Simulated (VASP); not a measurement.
Hf: single point with LDA

Crystal: Hf.

```
Hf
1.0
     0.00000    2.18277    2.18277
     2.18277    0.00000    2.18277
     2.18277    2.18277    0.00000
Hf
1
Direct
  0.00000 0.00000 0.00000
```

This isn't the form of Hf at room conditions, which is hcp.

```
Program             : VASP 6.6.1
Task                : single point
Functional          : LDA
Potentials or basis : VASP PAW LDA potentials, release 64 (Hf_pv)
Cutoff              : 500 eV
k mesh              : 12 × 12 × 12
Occupations         : fermi-dirac, width 0.15 eV
Spin                : no spin polarisation
```

```yaml
Pressure: 0.0 GPa
Band_gap_on_the_k_mesh: zero (bands 5 and 6 overlap by 1.75 eV)
```

Levels at points of the mesh, in eV from the Fermi level:
```
           k point  band 1  band 2  band 3  band 4  band 5  band 6  band 7  band 8  band 9  band 10
(0.00, 0.00, 0.00)  -29.60  -29.60  -29.60   -7.40    1.35    1.35    1.35    4.37    4.37    11.65
(0.50, 0.00, 0.00)  -30.66  -29.74  -29.74   -3.86    0.99    1.09    1.09    6.73    6.73    10.26
(0.50, 0.50, 0.00)  -30.59  -29.98  -29.98   -3.59   -2.44    3.07    6.73    7.44    7.44    10.60
```

It took 15 s on 1 thread of Intel Xeon 8259CL, on a shared host, peak memory 0.14 GiB.

Caveat: spin-orbit coupling is left out, which moves the levels of the heavy elements.
